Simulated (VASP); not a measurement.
# Te2Pt in VASP: single point with PBE+D4

Aim: the single point of Te2Pt with PBE+D4.

Everything below comes from runs of VASP 6.6.1. Logs are shortened: lines on timing, memory, paths and dates and some standing lists are left out, and cuts for length are marked.

**1. The cell of the first run**

The cell holds a slab with vacuum, 3 atoms: a = 4.014 Å, b = 4.014 Å, c = 22.630 Å, α = 90.00°, β = 90.00°, γ = 120.00°.

**2. Single point, PBE+D4**

Contents of INCAR:

```
SYSTEM = Te2Pt
ALGO     = Normal         ! electronic algorithm
DIPOL    = 0.5 0.5 0.380
EDIFF    = 1E-6           ! SCF threshold, eV
ENCUT    = 400            ! plane-wave cutoff, eV
GGA      = PE             ! functional
GGA_COMPAT= .FALSE.      
IDIPOL   = 3            
ISIF     = 2              ! what is computed and relaxed
ISMEAR   = 0              ! smearing method
IVDW     = 13             ! dispersion correction
LASPH    = .TRUE.         ! aspherical terms in the spheres
LCHARG   = .FALSE.        ! write CHGCAR
LDIPOL   = .TRUE.       
LREAL    = .FALSE.        ! projectors in reciprocal space
LWAVE    = .FALSE.        ! write WAVECAR
NBANDS   = 18             ! bands
NELM     = 120            ! most SCF steps
NELMDL   = -8           
PREC     = Accurate       ! precision mode
SIGMA    = 0.04           ! smearing width, eV
```

Contents of KPOINTS:

```
k-points
0
G
  12 12 1
  0 0 0
```

Contents of POSCAR:

```
Te2Pt
1.0
    4.0139394087      0.0000000000      0.0000000000
   -2.0069697043      3.4761734972      0.0000000000
    0.0000000000      0.0000000000     22.6300000000
Te Pt
2 1
Direct
    0.3333333333      0.6666666667      0.3185402200
    0.6666666667      0.3333333333      0.4408784818
    0.0000000000      0.0000000000      0.3798426614
```

Potentials or basis: VASP PAW PBE potentials, release 64 (Te, Pt).

Started as:

```sh
$ cat potpaw_PBE.64/Te/POTCAR potpaw_PBE.64/Pt/POTCAR > POTCAR
$ mpirun -np 1 vasp_std > vasp.out
```

OUTCAR:

```text
SYSTEM = Te2Pt
   EDIFF = 1E-6
   ENCUT = 400
   GGA = PE
   ISIF = 2
   ISMEAR = 0
   IVDW = 13
   LASPH = .TRUE.
   LREAL = .FALSE.
   NELM = 120
   NELMDL = -8
   PREC = Accurate

 ion  position               nearest neighbor table
   1  0.333  0.667  0.319-   3 2.70   3 2.70   3 2.70   2 3.61   2 3.61   2 3.61
   2  0.667  0.333  0.441-   3 2.70   3 2.70   3 2.70   1 3.61   1 3.61   1 3.61
   3  0.000  0.000  0.380-   2 2.70   2 2.70   2 2.70   1 2.70   1 2.70   1 2.70

  LATTYP: Found a hexagonal cell.
 ALAT       =     4.0139394087
 C/A-ratio  =     5.6378529160

  Lattice vectors:

 A1 = (   4.0139394087,   0.0000000000,   0.0000000000)
 A2 = (  -2.0069697043,   3.4761734972,   0.0000000000)
 A3 = (   0.0000000000,   0.0000000000,  22.6300000000)

Analysis of symmetry for initial positions (statically):
=====================================================================
 Subroutine PRICEL returns:
 Original cell was already a primitive cell.

 Routine SETGRP: Setting up the symmetry group for a
 hexagonal supercell.

 Subroutine GETGRP returns: Found  6 space group operations
 (whereof  6 operations were pure point group operations)
 out of a pool of 24 trial point group operations.

The static configuration has the point symmetry C_3v.

Analysis of symmetry for dynamics (positions and initial velocities):
=====================================================================
 Subroutine PRICEL returns:
 Original cell was already a primitive cell.

 Routine SETGRP: Setting up the symmetry group for a
 hexagonal supercell.

 Subroutine GETGRP returns: Found  6 space group operations
 (whereof  6 operations were pure point group operations)
 out of a pool of 24 trial point group operations.

The dynamic configuration has the point symmetry C_3v.

 Subroutine INISYM returns: Found  6 space group operations
 (whereof  6 operations are pure point group operations),
 and found     1 'primitive' translations

----------------------------------------------------------------------------------------

                                     Primitive cell

  volume of cell :     315.7598

  direct lattice vectors                    reciprocal lattice vectors
     4.013939409  0.000000000  0.000000000     0.249131812  0.143836319  0.000000000
    -2.006969704  3.476173497  0.000000000     0.000000000  0.287672638  0.000000000
     0.000000000  0.000000000 22.630000000     0.000000000  0.000000000  0.044189129

  length of vectors
     4.013939409  4.013939409 22.630000000     0.287672638  0.287672638  0.044189129

  position of ions in fractional coordinates (direct lattice)
     0.333333333  0.666666667  0.318540220
     0.666666667  0.333333333  0.440878482
     0.000000000  0.000000000  0.379842661

  ion indices of the primitive-cell ions
   primitive index   ion index
                 1           1
                 2           2
                 3           3

----------------------------------------------------------------------------------------

 KPOINTS: k-points

Automatic generation of k-mesh.
 Grid dimensions read from file:
 generate k-points for:   12   12    1

 Generating k-lattice:

  Cartesian coordinates                     Fractional coordinates (reciprocal lattice)
     0.020760984  0.011986360  0.000000000     0.083333333  0.000000000  0.000000000
     0.000000000  0.023972720  0.000000000     0.000000000  0.083333333  0.000000000
     0.000000000  0.000000000  0.044189129     0.000000000  0.000000000  1.000000000

  Length of vectors
     0.023972720  0.023972720  0.044189129

  Shift w.r.t. Gamma in fractional coordinates (k-lattice)
     0.000000000  0.000000000  0.000000000

 Subroutine IBZKPT returns following result:
 ===========================================

 Found     19 irreducible k-points:

 Following reciprocal coordinates:
            Coordinates               Weight
  0.000000  0.000000  0.000000      1.000000
  0.083333  0.000000  0.000000      6.000000
  0.166667  0.000000  0.000000      6.000000
  0.250000  0.000000  0.000000      6.000000
  0.333333 -0.000000  0.000000      6.000000
  0.416667 -0.000000  0.000000      6.000000
[... 11 lines left out ...]
  0.333333  0.250000  0.000000     12.000000
  0.333333  0.333333  0.000000      2.000000
   k-points           NKPTS =     19   k-points in BZ     NKDIM =     19   number of bands    NBANDS=     18
   number of dos      NEDOS =    301   number of ions     NIONS =      3
   total plane-waves  NPLWV = 117600
   dimension x,y,z NGX =    28 NGY =   28 NGZ =  150
   dimension x,y,z NGXF=    56 NGYF=   56 NGZF=  300
   ions per type =               2   1
   NGX,Y,Z   is equivalent  to a cutoff of  11.60, 11.60, 11.02 a.u.
   NGXF,Y,Z  is equivalent  to a cutoff of  23.19, 23.19, 22.04 a.u.
 SYSTEM =  Te2Pt
   PREC   = accura    normal or accurate (medium, high low for compatibility)
   ISTART =      0    job   : 0-new  1-cont  2-samecut
   ICHARG =      2    charge: 1-file 2-atom 10-const
   ISPIN  =      1    spin polarized calculation?
   LNONCOLLINEAR =      F non collinear calculations
   LSORBIT =      F    spin-orbit coupling
   LASPH  =      T    aspherical Exc in radial PAW
   ENCUT  =  400.0 eV  29.40 Ry    5.42 a.u.   6.55  6.55 36.90*2*pi/ulx,y,z
   NELM   =    120;   NELMIN=  2; NELMDL= -8     # of ELM steps
   EDIFF  = 0.1E-05   stopping-criterion for ELM
   LREAL  =      F    real-space projection
   EDIFFG = 0.1E-04   stopping-criterion for IOM
   NSW    =      0    number of steps for IOM
   IBRION =     -1    ionic relax: 0-MD 1-quasi-New 2-CG
   NFREE  =      0    steps in history (QN), initial steepest desc. (CG)
   ISIF   =      2    stress and relaxation
   ISYM   =      2    0-nonsym 1-usesym 2-fastsym
   POTIM  = 0.5000    time-step for ionic-motion
   TEBEG  =    0.0;   TEEND  =   0.0 temperature during run
   PSTRESS=    0.0 pullay stress
   NELECT =      22.0000    total number of electrons
   NUPDOWN=      -1.0000    fix difference up-down
   EMIN   =  10.00;   EMAX   =-10.00  energy-range for DOS
   EFERMI =   0.00;   METHOD = LEGACY
   ISMEAR =     0;   SIGMA  =   0.04  broadening in eV -4-tet -1-fermi 0-gaus
   EFERMI_NEDOS =   21; number of points for ismear=-14 and -15
   IALGO  =     38    algorithm
   IMIX   =      4    mixing-type and parameters
     AMIX     =   0.40;   BMIX     =  1.00
     AMIX_MAG =   1.60;   BMIX_MAG =  1.00
  volume/ion in A,a.u.               =     105.25       710.28
  Fermi-wavevector in a.u.,A,eV,Ry     =   0.673643  1.273002  6.174263  0.453796
  Thomas-Fermi vector in A             =   1.750125
   LORBIT       =      0    0 simple, 1 ext, 2 COOP (PROOUT), +10 PAW based schemes
   GGA     = PE    functional components
   LHFCALC =     F    Hartree Fock is set to
   AEXX    =    0.0000 exact exchange contribution
   IVDW    =    13    specifies the selected vdW correction
   LEPSILON=     F    determine dielectric tensor
   LRPA    =     F    only Hartree local field effects (RPA)
 non-spin polarized calculation
 Gauss-broadening in eV      SIGMA  =   0.04
  energy-cutoff  :      400.00
  volume of cell :      315.76
 maximum number of plane-waves:      5809
 NGX is ok and might be reduce to    28
   NGX = 13   NGY = 13   NGZ = 73

 dipolmoment           0.000000      0.000000     -0.000024 electrons x Angstroem

 number of electron      22.0000002 magnetization

 dipolmoment           0.000000      0.000000      0.000181 electrons x Angstroem

 Free energy of the ion-electron system (eV)
  ---------------------------------------------------
  ext. energy  EPLUGINS =         0.00000000
  ---------------------------------------------------
  free energy    TOTEN  =       -13.48661177 eV

  energy without entropy =      -13.48661177  energy(sigma->0) =      -13.48661177

 E-fermi :  -1.5492     XC(G=0):  -3.0974

 val. band max:       -1.7606078472   @ k =   0.0000   0.0000   0.0000
 cond. band min:      -0.9674846066   @ k =   0.2500   0.2500   0.0000
 fundamental gap:      0.7931232406
 Fermi energy:        -1.5492188116

 k-point     1 :       0.0000    0.0000    0.0000
  band No.  band energies     occupation
      1     -14.5981      2.00000
      2     -12.5945      2.00000
      3      -6.8323      2.00000
      4      -6.8323      2.00000
      5      -6.8116      2.00000
      6      -5.0744      2.00000
[... 10 lines left out ...]
     17       3.0997      0.00000
     18       3.8376      0.00000

 k-point     2 :       0.0833    0.0000    0.0000
  band No.  band energies     occupation
      1     -14.5236      2.00000
      2     -12.5929      2.00000
      3      -6.8509      2.00000
      4      -6.7950      2.00000
      5      -6.7478      2.00000
      6      -5.1379      2.00000
[... 10 lines left out ...]
     17       3.2217      0.00000
     18       3.7780      0.00000

 k-point     3 :       0.1667    0.0000    0.0000
  band No.  band energies     occupation
      1     -14.3069      2.00000
      2     -12.5915      2.00000
      3      -6.8814      2.00000
      4      -6.6943      2.00000
      5      -6.5692      2.00000
      6      -5.3779      2.00000
[... 10 lines left out ...]
     17       3.5601      0.00000
     18       4.0261      0.00000

 k-point     4 :       0.2500    0.0000    0.0000
  band No.  band energies     occupation
      1     -13.9713      2.00000
      2     -12.5984      2.00000
      3      -6.9014      2.00000
      4      -6.5677      2.00000
      5      -6.3721      2.00000
      6      -5.8061      2.00000
[... 270 lines left out ...]
      4      -6.6816      2.00000
      5      -6.3317      2.00000
      6      -5.5861      2.00000
[... 10 lines left out ...]
     17       5.4046      0.00000
     18       5.4455      0.00000

 k-point    18 :       0.3333    0.2500    0.0000
  band No.  band energies     occupation
      1     -12.8301      2.00000
      2     -12.7022      2.00000
      3      -7.4539      2.00000
      4      -6.6792      2.00000
      5      -6.4358      2.00000
      6      -5.4683      2.00000
[... 10 lines left out ...]
     17       5.3508      0.00000
     18       5.6884      0.00000

 k-point    19 :       0.3333    0.3333    0.0000
  band No.  band energies     occupation
      1     -12.7315      2.00000
      2     -12.7229      2.00000
      3      -7.3560      2.00000
      4      -6.7068      2.00000
      5      -6.7028      2.00000
      6      -5.4195      2.00000
[... 10 lines left out ...]
     17       5.4469      0.00000
     18       5.6408      0.00000

------------------------ aborting loop because EDIFF is reached ----------------------------------------

 vacuum level on the upper side and lower side of the slab       (xc-potential included)        -0.006        -0.008

  DFT-D4 for vdW energy calculation

  Edisp (eV):   -1.16975

  FORCE on cell =-STRESS in cart. coord.  units (eV):
  Direction    XX          YY          ZZ          XY          YZ          ZX
  --------------------------------------------------------------------------------------
  -------------------------------------------------------------------------------------
  Total      -0.92768    -0.92768    -0.07762    -0.00000     0.00000     0.00000
  in kB      -4.70706    -4.70706    -0.39385    -0.00000     0.00000     0.00000
  external pressure =       -3.27 kB  Pullay stress =        0.00 kB

 VOLUME and BASIS-vectors are now :
 -----------------------------------------------------------------------------
  energy-cutoff  :      400.00
  volume of cell :      315.76
      direct lattice vectors                 reciprocal lattice vectors
     4.013939409  0.000000000  0.000000000     0.249131812  0.143836319  0.000000000
    -2.006969704  3.476173497  0.000000000     0.000000000  0.287672638  0.000000000
     0.000000000  0.000000000 22.630000000     0.000000000  0.000000000  0.044189129

 POSITION                                       TOTAL-FORCE (eV/Angst)
 -----------------------------------------------------------------------------------
     -0.00000      2.31745      7.20857        -0.000000      0.000000      0.046637
      2.00697      1.15872      9.97708         0.000000     -0.000000     -0.008266
      0.00000      0.00000      8.59584        -0.000000      0.000000     -0.038371
 -----------------------------------------------------------------------------------
    total drift:                                0.000000     -0.000000     -0.000057

  FREE ENERGIE OF THE ION-ELECTRON SYSTEM (eV)
  ---------------------------------------------------
  free  energy   TOTEN  =       -14.6563650456 eV

  energy  without entropy=      -14.6563650456  energy(sigma->0) =      -14.65636505

 vacuum level on the upper side and lower side of the slab         3.009         3.007
```

Run time: 4.8 min. Hardware: 1 thread of Intel Xeon (Emerald Rapids), shared host; peak memory 0.37 GiB.

Results:

* Free energy: -14.6564 eV
* Largest force: 0.047 eV/Å
* Band gap on the k mesh: 0.79 eV (least direct gap 1.18 eV)
* Dispersion energy per atom: -0.390 eV

Forces on the atoms (eV/Å):
```
Te   0.000  0.000  0.047
Te   0.000  0.000 -0.008
Pt   0.000  0.000 -0.038
```

Levels at points of the mesh, in eV from the valence-band top:
| k point | band 7 | band 8 | band 9 | band 10 | band 11 | band 12 | band 13 | band 14 | band 15 | band 16 |
| --- | --- | --- | --- | --- | --- | --- | --- | --- | --- | --- |
| (0.00, 0.00, 0.00) | -3.31 | -1.88 | -0.65 | 0.00 | 0.00 | 2.36 | 2.36 | 3.82 | 4.06 | 4.63 |
| (0.50, 0.00, 0.00) | -2.97 | -2.90 | -2.56 | -2.07 | -1.61 | 1.68 | 2.09 | 3.17 | 5.01 | 5.98 |

Caveat: spin-orbit coupling is left out, which moves the levels of the heavy elements.
